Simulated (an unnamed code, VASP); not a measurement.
# Cu in VASP and in the unnamed code

Contents of INCAR:

```
SYSTEM = Cu
ALGO = Normal
EDIFF = 1E-6
ENCUT = 520
ISIF = 2
ISMEAR = -1
LASPH = .True.
LCHARG = .False.
LREAL = .False.
LWAVE = .False.
NBANDS = 18
NELM = 60
PREC = Accurate
SIGMA = 0.1
```

The input KPOINTS:

```
k-points
0
Gamma
  16 16 9
  0 0 0
```

The input POSCAR:

```
Cu
1.0
    2.4525032246      0.0000000000      0.0000000000
   -1.2262516123      2.1239300954      0.0000000000
    0.0000000000      0.0000000000      4.0179990611
Cu
2
Direct
    0.3333333333      0.6666666667      0.2500000000
    0.6666666667      0.3333333333      0.7500000000
```

Input for the unnamed code:

```yaml
crystal:
  lattice:
    - [2.4525032246, 0.0, 0.0]
    - [-1.2262516123, 2.1239300954, 0.0]
    - [0.0, 0.0, 4.0179990611]
  atoms:
    - { symbol: Cu, position: [0.3333333333, 0.6666666667, 0.25] }
    - { symbol: Cu, position: [0.6666666667, 0.3333333333, 0.75] }
hamiltonian:
  xc: lda
  pseudopotentials:
    kind: paw
    paw:
      Cu: "pseudopotentials/Cu.paw"
basis:
  ecutwfc: 420
  fft_grid_basis: typed
kpoints:
  mp_grid: { grid: [16, 16, 9], shift: [0, 0, 0] }
magnetization:
  spin_polarized: false
scf:
  occupations: { method: fermi_dirac, width: 0.1 }
  lower_state_search: "off"
output:
  stress: true
  write_density: true
  write_potential: true
  elf: true
  volumetric_format: npy
```

Alike in both runs: task single point; functional LDA; k mesh 16 × 16 × 9; occupations fermi-dirac, width 0.1 eV; no spin polarisation.

```csv
,VASP,unnamed code
version,VASP 6.6.1,unnamed code
potentials or method,"VASP PAW LDA potentials, release 64 (Cu), cutoff 520 eV","plane waves (420 eV) with PAW, scalar-relativistic"
valence electrons in the cell,22,38
```

The unnamed code gave:

```
pressure (GPa)                                                : 8.4
traceless stress, the component that is largest in VASP (GPa) : -0.19
```

Which values does VASP return?

Pressure (GPa): 9.4; traceless stress, the component that is largest in VASP (GPa): -0.24.

LDA's correlation is that of Perdew and Zunger in VASP and of Perdew and Wang (1992) in the unnamed code. VASP's potentials hold 22 valence electrons a cell and the unnamed code's 38, so a difference there can come from the potentials and not from the codes.
